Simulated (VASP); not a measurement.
# AlSi11HO24 (a cell with a defect) in VASP: a series of runs, part 2 of 2

VASP 6.6.1. The steps go on from the part before.

## (4) Single point, PBE

File INCAR:

```
SYSTEM = AlSi11HO24
ALGO     = Normal         ! electronic algorithm
EDIFF    = 1E-6           ! SCF threshold, eV
ENCUT    = 520            ! plane-wave cutoff, eV
GGA      = PE             ! functional
GGA_COMPAT= .False.      
ISIF     = 2              ! what is computed and relaxed
ISMEAR   = -1             ! smearing method
LASPH    = .True.         ! aspherical terms in the spheres
LCHARG   = .False.        ! write CHGCAR
LREAL    = Auto         
LWAVE    = .False.        ! write WAVECAR
NBANDS   = 120            ! bands
NELECT   = 191.0        
NELM     = 120            ! most SCF steps
PREC     = Accurate       ! precision mode
SIGMA    = 0.01           ! smearing width, eV
```

File KPOINTS:

```
Automatic mesh
0
Gamma
  1 1 1
  0.25 0.25 0.25
```

File POSCAR:

```
AlSi11HO24
1.0
   -2.5104095100      4.3481568300      5.5092742100
    5.0208190300      0.0000000000      5.5092742100
    5.0208190300      8.6963136500      0.0000000000
Si O Al H
11 24 1 1
Direct
    0.4024573680      0.9074939250      0.0424216469
    0.9202470233      0.4162440858      0.2774455092
   -0.0011916851     -0.0116979230      0.2620964747
    0.5082882613      0.4922212833      0.0031372521
    0.0977302763      0.5582976767      0.4510111710
    0.5937771082      0.0616537178      0.2012478562
    0.4077787317      0.9481262382      0.5349536509
    0.9119579714      0.4243393472      0.7811387583
    0.0044793581     -0.0008516059      0.7650945169
    0.1103673375      0.5644237692      0.9397043919
    0.5986614131      0.0637557207      0.7127259795
    0.0774287926      0.4654516333      0.3324304967
    0.5591246169      0.9512116727      0.1004438386
    0.0596437349      0.7960209321      0.3891076008
    0.5698190371      0.2944821788      0.1247269757
    0.1804545003      0.0111981697      0.1163944152
    0.7023950324      0.5163286308      0.3579431227
    0.3136309074      0.4683903078      0.4762830264
    0.8155014829      0.9668814519      0.2200964964
    0.4236230428      0.6733152462      0.0788574470
    0.9405166262      0.1802047610      0.3240420041
    0.4333425338      0.0340578408      0.3591837627
    0.9662654348      0.4981198704      0.1000029378
    0.0781928871      0.4781240207      0.8228794044
    0.5618342763      1.0206123193      0.5787982741
    0.0708945330      0.8023618544      0.8878284997
    0.5489664674      0.3141617597      0.6769554991
    0.1838466749      0.0345700128      0.6193986164
    0.6949347841      0.5302541216      0.8638142780
    0.3435892690      0.4689617235      0.9376780525
    0.8239786625      0.9769592470      0.7183690086
    0.4524193118      0.7124183229      0.5794223449
    0.9327528720      0.1877523241      0.8330949467
    0.4426270325      0.0009354800      0.8659021080
    0.9341530410      0.5054725650      0.6057962778
    0.5054507148      0.5128370745      0.5101427810
    0.4808697194      0.3643289998      0.7656996552
```

Potentials or basis: VASP PAW PBE potentials, release 64 (Si, O, Al, H).

The run is started by

```bash
$ cat potpaw_PBE.64/Si/POTCAR potpaw_PBE.64/O/POTCAR potpaw_PBE.64/Al/POTCAR potpaw_PBE.64/H/POTCAR > POTCAR
$ mpirun -np 1 vasp_std > vasp.out
```

OUTCAR:

```text
SYSTEM = AlSi11HO24
   EDIFF = 1E-6
   ENCUT = 520
   GGA = PE
   ISIF = 2
   ISMEAR = -1
   LASPH = .True.
   LREAL = Auto
   NELECT = 191.0
   NELM = 120
   PREC = Accurate

 ion  position               nearest neighbor table
   1  0.402  0.907  0.042-  16 1.62  20 1.62  13 1.62  34 1.63   4 3.07   3 3.09  11 3.11   6 3.12

   2  0.920  0.416  0.277-  17 1.61  23 1.63  12 1.63  21 1.63   5 3.10   3 3.10  36 3.22
[... 399 lines left out ...]
  Total       -5.0382901     -4.7122944     -4.8790140     -1.3373813      0.3308917     -0.2208849
  in kB      -16.7787502    -15.6931039    -16.2483212     -4.4538099      1.1019512     -0.7356013
  external PRESSURE =     -16.2400584 kB  Pullay stress =       0.0000000 kB

 VOLUME and BASIS-vectors are now :
 -----------------------------------------------------------------------------
  energy-cutoff  :      520.00
  volume of cell :      481.10
      direct lattice vectors                 reciprocal lattice vectors
    -2.510409510  4.348156830  5.509274210    -0.099585346  0.057495626  0.090756056
     5.020819030  0.000000000  5.509274210     0.099585346 -0.057495626  0.090756056
     5.020819030  8.696313650  0.000000000     0.049792673  0.086243439 -0.045378028

 POSITION                                       TOTAL-FORCE (eV/Angst)
 -----------------------------------------------------------------------------------
      3.75902      2.11886      7.21688         0.017430     -0.010297      0.004370
      1.17269      6.41413      7.36310        -0.024842     -0.015711      0.008230
      3.77061      6.62225     10.94754         0.008218      0.005785     -0.004609
      1.21109      2.23740      5.51208         0.001007      0.024354     -0.014223
      4.82221      4.34708      3.61424        -0.000116     -0.023876     -0.008285
     -0.17064      4.33195      3.61095        -0.009916     -0.002268      0.004655
[... 29 lines left out ...]
      3.86731      6.63414      5.61003        -0.009128      0.004204     -0.007655
      4.46649      8.74966      4.65643         0.052981      0.014228      0.012352
 -----------------------------------------------------------------------------------
    total drift:                                0.002245      0.007812     -0.000742

  FREE ENERGIE OF THE ION-ELECTRON SYSTEM (eV)
  ---------------------------------------------------
  free  energy   TOTEN  =      -287.1970684710 eV

  energy  without entropy=     -287.1831935401  energy(sigma->0) =     -287.19013101
```

Run time: 4.1 min. Hardware: 1 thread of Intel Xeon (Emerald Rapids), shared host; peak memory 0.56 GiB.

What came out:

```yaml
Free_energy: -287.1971 eV
Largest_force: 0.060 eV/Å
```

Forces on the atoms (eV/Å):
```
Si   0.017 -0.010  0.004
Si  -0.025 -0.016  0.008
Si   0.008  0.006 -0.005
Si   0.001  0.024 -0.014
Si   0.000 -0.024 -0.008
Si  -0.010 -0.002  0.005
Si   0.024 -0.033  0.037
Si   0.016  0.000  0.007
Si  -0.004  0.014 -0.005
Si  -0.008  0.005 -0.012
Si   0.003 -0.025  0.019
O    0.011  0.002 -0.002
O    0.013 -0.009  0.001
O   -0.015 -0.001 -0.008
O   -0.008 -0.016 -0.006
O    0.002  0.012 -0.003
O    0.044  0.012 -0.031
O   -0.009  0.039  0.036
O    0.015  0.004  0.006
O   -0.006 -0.013  0.009
O    0.002 -0.010  0.008
O   -0.008  0.010  0.001
O   -0.006  0.015  0.009
O    0.001 -0.011 -0.011
O    0.003 -0.019 -0.023
O   -0.012 -0.009 -0.004
O   -0.032 -0.010 -0.014
O   -0.005  0.015 -0.003
O   -0.002  0.005 -0.004
O   -0.009  0.001  0.008
O    0.006  0.017  0.015
O   -0.044  0.004 -0.040
O    0.000 -0.008  0.003
O   -0.004  0.009  0.003
O   -0.005  0.003  0.009
Al  -0.009  0.004 -0.008
H    0.053  0.014  0.012
```

Caveat: the k points lie up to 0.92 Å⁻¹ apart, too coarse for converged energies and pressures of a metal; the cell carries a net charge on a neutralising background, which shifts energy and pressure; the cell is charged against a uniform background, so pressure and absolute levels hang on convention; an odd number of electrons without spin polarisation forces a metal; a magnetic or distorted state may lie lower.

## (5) Single point, PBE

File INCAR:

```
PREC     = Accurate       # precision mode
ENCUT    = 520            # plane-wave cutoff, eV
EDIFF    = 1E-6           # SCF threshold, eV
ISMEAR   = -1             # smearing method
SIGMA    = 0.01           # smearing width, eV
LREAL    = Auto         
LASPH    = T              # aspherical terms in the spheres
NELM     = 120            # most SCF steps
ALGO     = Normal         # electronic algorithm
ISIF     = 2              # what is computed and relaxed
LWAVE    = F              # write WAVECAR
LCHARG   = F              # write CHGCAR
GGA      = PE             # functional
NBANDS   = 120            # bands
NELECT   = 193.0        
GGA_COMPAT= F
```

KPOINTS is that of step 4.

File POSCAR:

```
AlSi11HO24
1.0
   -2.5104095144      4.3481568267      5.5092742089
    5.0208190287      0.0000000000      5.5092742089
    5.0208190287      8.6963136534      0.0000000000
Si O Al H
11 24 1 1
Direct
    0.4060180867      0.9074100880      0.0383676071
    0.9004815897      0.4309489812      0.2747575868
   -0.0006341953     -0.0054884706      0.2579974635
    0.5013468219      0.4897640786      0.0049200644
    0.0900354153      0.5647210353      0.4467734886
    0.5943494045      0.0599689678      0.2019950143
    0.4086491537      0.9329618330      0.5382666560
    0.9032211580      0.4342340190      0.7763140064
    0.0069827630      0.0046304481      0.7598389241
    0.0972633336      0.5750317464      0.9406094358
    0.6040158044      0.0650496461      0.7069149166
    0.0603432702      0.4804673829      0.3270406390
    0.5588600139      0.9509551021      0.1005288013
    0.0568336264      0.8045971973      0.3872845903
    0.5663226301      0.2938393642      0.1271164643
    0.1832094030      0.0107689699      0.1123700025
    0.6829591200      0.5264071161      0.3512764983
    0.3024556381      0.4652174541      0.4716255000
    0.8194596994      0.9702433969      0.2129896929
    0.4293117592      0.6719323042      0.0803906237
    0.9400668687      0.1912174396      0.3131806735
    0.4400953342      0.0282835299      0.3613068540
    0.9412081060      0.5163919503      0.0962596481
    0.0637913929      0.4936424891      0.8214404055
    0.5725532684      0.9806914924      0.5876638801
    0.0726373337      0.8118921809      0.8866934757
    0.5697759959      0.2984930929      0.6484846749
    0.1869686729      0.0416845118      0.6157336701
    0.6857189059      0.5326169237      0.8642471171
    0.3189905870      0.4744886029      0.9581583650
    0.8304832270      0.9666218241      0.7193548488
    0.4251969135      0.7036638783      0.5819583614
    0.9403892077      0.1953819248      0.8258787581
    0.4476248152     -0.0101640227      0.8619674032
    0.9213573192      0.5195706374      0.6021335622
    0.4948721211      0.5022446419      0.5112472310
    0.5889480890      0.2579014878      0.8410393220
```

Potentials or basis: VASP PAW PBE potentials, release 64 (Si, O, Al, H).

The run is started by

```bash
$ cat potpaw_PBE.64/Si/POTCAR potpaw_PBE.64/O/POTCAR potpaw_PBE.64/Al/POTCAR potpaw_PBE.64/H/POTCAR > POTCAR
$ mpirun -np 1 vasp_std > vasp.out
```

OUTCAR:

```text
PREC = Accurate
   ENCUT = 520
   EDIFF = 1E-6
   ISMEAR = -1
   LREAL = Auto
   LASPH = T
   NELM = 120
   ISIF = 2
   GGA = PE
   NELECT = 193.0

 ion  position               nearest neighbor table
   1  0.406  0.907  0.038-  34 1.62  16 1.63  13 1.63  20 1.63   4 3.07   3 3.11   6 3.13  11 3.13

   2  0.900  0.431  0.275-  17 1.59  12 1.63  23 1.64  21 1.64   5 3.11  10 3.13   3 3.15  36 3.17

   3  0.999  0.995  0.258-  21 1.62  14 1.62  19 1.63  16 1.63   1 3.11   6 3.11   5 3.11   2 3.15
[... 39 lines left out ...]
  34  0.448  0.990  0.862-   1 1.62  11 1.64
  35  0.921  0.520  0.602-   8 1.62   5 1.65
  36  0.495  0.502  0.511-  32 1.73  18 1.73  17 1.74  27 1.76   7 3.15   5 3.16   2 3.17  11 3.20

  37  0.589  0.258  0.841-

  LATTYP: Found a base centered monoclinic cell.
 ALAT       =    12.1085520585
 B/A-ratio  =     0.7181959999
 C/A-ratio  =     0.8293013078
 COS(beta)  =    -0.4146506539

  Lattice vectors:

[... 226 lines left out ...]
 val. band max:        3.6362884215   @ k =   0.2500   0.2500   0.2500
 cond. band min:       7.0130323442   @ k =   0.2500   0.2500   0.2500
 fundamental gap:      3.3767439227
 Fermi energy:         3.6362884215

 k-point     1 :       0.2500    0.2500    0.2500
  band No.  band energies     occupation
      1     -18.6067      2.00000
      2     -18.2795      2.00000
      3     -18.0594      2.00000
      4     -17.9923      2.00000
      5     -17.9367      2.00000
      6     -17.8267      2.00000
[... 100 lines left out ...]
    107       9.8193      0.00000
    108       9.9193      0.00000
 [bands above 108 left out]

------------------------ aborting loop because EDIFF is reached ----------------------------------------

  FORCE on cell =-STRESS in cart. coord.  units (eV):
  Direction    XX          YY          ZZ          XY          YZ          ZX
  --------------------------------------------------------------------------------------
  -------------------------------------------------------------------------------------
  Total       11.9390950     10.8875319     11.6598550     -2.4832359      0.2996060     -0.3307653
  in kB       39.7601343     36.2581695     38.8301961     -8.2697886      0.9977621     -1.1015300
  external PRESSURE =      38.2828333 kB  Pullay stress =       0.0000000 kB

 VOLUME and BASIS-vectors are now :
 -----------------------------------------------------------------------------
  energy-cutoff  :      520.00
  volume of cell :      481.10
      direct lattice vectors                 reciprocal lattice vectors
    -2.510409514  4.348156827  5.509274209    -0.099585346  0.057495626  0.090756056
     5.020819029  0.000000000  5.509274209     0.099585346 -0.057495626  0.090756056
     5.020819029  8.696313653  0.000000000     0.049792673  0.086243439 -0.045378028

 POSITION                                       TOTAL-FORCE (eV/Angst)
 -----------------------------------------------------------------------------------
      3.72931      2.09909      7.23604         0.005811     -0.001919     -0.005044
      1.28265      6.30481      7.33522        -0.026307     -0.015272      0.005595
      3.77980      6.58903     10.98482         0.008808      0.000859     -0.002981
      1.22513      2.22272      5.46030        -0.014587      0.005513     -0.021973
      4.85251      4.27677      3.60723         0.010464     -0.021403     -0.004608
     -0.17679      4.34094      3.60482        -0.012031     -0.002755      0.004023
[... 29 lines left out ...]
      3.84623      6.59775      5.49339         0.002068      0.019344     -0.000935
      4.03908      9.87478      4.66553        -0.009794     -0.007267     -0.017969
 -----------------------------------------------------------------------------------
    total drift:                               -0.016026      0.004861      0.006622

  FREE ENERGIE OF THE ION-ELECTRON SYSTEM (eV)
  ---------------------------------------------------
  free  energy   TOTEN  =      -279.6113211250 eV

  energy  without entropy=     -279.5974581814  energy(sigma->0) =     -279.60438965
```

OSZICAR:

```text
N       E                     dE             d eps       ncg     rms          rms(c)
DAV:   1     0.128471067078E+04    0.12847E+04   -0.10087E+05   240   0.148E+03
DAV:   2    -0.211180086618E+03   -0.14959E+04   -0.14589E+04   288   0.341E+02
DAV:   3    -0.317285494854E+03   -0.10611E+03   -0.10557E+03   280   0.983E+01
DAV:   4    -0.319067532599E+03   -0.17820E+01   -0.17764E+01   296   0.134E+01
DAV:   5    -0.319103615153E+03   -0.36083E-01   -0.36048E-01   280   0.182E+00    0.492E+01
DAV:   6    -0.279427993284E+03    0.39676E+02   -0.17526E+02   280   0.367E+01    0.225E+01
DAV:   7    -0.279587021479E+03   -0.15903E+00   -0.48811E+00   304   0.628E+00    0.869E+00
DAV:   8    -0.279564300133E+03    0.22721E-01   -0.31014E-01   288   0.212E+00    0.342E+00
DAV:   9    -0.279600460651E+03   -0.36161E-01   -0.10654E-01   288   0.168E+00    0.572E-01
DAV:  10    -0.279609408446E+03   -0.89478E-02   -0.36494E-02   288   0.659E-01    0.432E-01
DAV:  11    -0.279610191459E+03   -0.78301E-03   -0.53783E-03   280   0.250E-01    0.239E-01
DAV:  12    -0.279611249177E+03   -0.10577E-02   -0.17770E-03   288   0.156E-01    0.430E-02
DAV:  13    -0.279611309229E+03   -0.60051E-04   -0.29173E-04   312   0.773E-02    0.263E-02
DAV:  14    -0.279611321614E+03   -0.12386E-04   -0.78001E-05   296   0.373E-02    0.215E-02
DAV:  15    -0.279611321186E+03    0.42839E-06   -0.11676E-05   288   0.157E-02    0.103E-02
DAV:  16    -0.279611321125E+03    0.60874E-07   -0.38220E-06   240   0.961E-03
   1 F= -.27961132E+03 E0= -.27960439E+03  d E =-.138629E-01
```

stdout:

```text
POSCAR found type information on POSCAR SiO AlH
 POSCAR found :  4 types and      37 ions
 scaLAPACK will be used
 LDA part: xc-table for (Slater+PW92), standard interpolation
 POSCAR, INCAR and KPOINTS ok, starting setup
 FFT: planning ... GRIDC
 FFT: planning ... GRID_SOFT
 FFT: planning ... GRID
 WAVECAR not read
 entering main loop
 the old and the new charge density differ
 old charge density:   192.00000 new  193.00000
    0.492E+01
```

Wall time 3 min (1 thread of Intel Xeon (Emerald Rapids), shared host); peak memory 0.56 GiB.

Results:

* Free energy: -279.6113 eV
* Largest force: 0.067 eV/Å

Forces in eV/Å, atoms in the order of the input:
```
Si   0.006 -0.002 -0.005
Si  -0.026 -0.015  0.006
Si   0.009  0.001 -0.003
Si  -0.015  0.006 -0.022
Si   0.010 -0.021 -0.005
Si  -0.012 -0.003  0.004
Si   0.019 -0.031  0.026
Si   0.013 -0.009  0.001
Si   0.011  0.024 -0.001
Si  -0.024 -0.001  0.001
Si  -0.045 -0.006 -0.038
O    0.008 -0.005 -0.002
O    0.014 -0.015  0.011
O   -0.015 -0.002 -0.012
O   -0.008 -0.005 -0.011
O   -0.004  0.012  0.001
O    0.046  0.013 -0.030
O   -0.012  0.054  0.038
O    0.011  0.002  0.008
O   -0.001 -0.008  0.002
O    0.004 -0.011  0.007
O   -0.006  0.018 -0.009
O    0.008  0.021 -0.013
O    0.007 -0.002 -0.011
O    0.007  0.004 -0.005
O   -0.003 -0.012  0.000
O    0.033 -0.032  0.028
O   -0.009  0.007 -0.001
O   -0.001  0.015  0.020
O    0.021  0.008  0.002
O    0.033 -0.002  0.004
O   -0.042 -0.005 -0.031
O   -0.009 -0.006  0.003
O   -0.006  0.009  0.044
O   -0.015 -0.010  0.013
Al   0.002  0.019 -0.001
H   -0.010 -0.007 -0.018
```

Caveat: the k points lie up to 0.92 Å⁻¹ apart, too coarse for converged energies and pressures of a metal; the cell carries a net charge on a neutralising background, which shifts energy and pressure; the cell is charged against a uniform background, so pressure and absolute levels hang on convention; an odd number of electrons without spin polarisation forces a metal; a magnetic or distorted state may lie lower.
